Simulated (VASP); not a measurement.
ZrS2, a slab with vacuum:

```xyz
3
Lattice="3.5778 0.0000 0.0000 -1.7889 3.0984 0.0000 0.0000 0.0000 30.9316" Properties=species:S:1:pos:R:3 pbc="T T T"
Zr    0.0000    2.0656    9.0000
S     1.7889    1.0328   10.5630
S     1.7889    1.0328    7.4370
```

Base run:

| Property | Result |
| --- | --- |
| Program | VASP 6.6.1 |
| Functional | PBE |
| Potentials or basis | VASP PAW PBE potentials, release 64 (Zr_sv, S) |
| Cutoff | 400 eV |
| k mesh | 6 × 6 × 1 |
| Occupations | gaussian, width 0.01 eV |
| Spin | no spin polarisation |

Its results: band gap on the k mesh 1.07 eV (least direct gap 1.22 eV); largest force 0.121 eV/Å.

**Question.** The run is repeated on the same cell with these changes: functional from PBE to r2SCAN; cutoff from 400 eV to 440 eV; further incar settings from ALGO = Normal; EDIFF = 1e-06; NBANDS = 19; NELMDL = -8 to ALGO = Normal; EDIFF = 1e-06; NBANDS = 19. What comes out?

**Answer.** Band gap on the k mesh 1.38 eV (least direct gap 1.53 eV); largest force 0.011 eV/Å.

Caveats: the PAW data sets were made with another functional, which shifts forces and pressure a little (at least some runs).

A k mesh can miss the band edges.

Wall-clock times with 3 atoms in the input: PBE single point, 46 s; r2SCAN single point, 2.7 min. They ran on one MPI rank of Intel Xeon Platinum 8488C (Sapphire Rapids). Launch command: `mpirun -np 1 vasp_std > vasp.out`. Each time covers all that its run computed. The hosts were shared, so the times are rough.
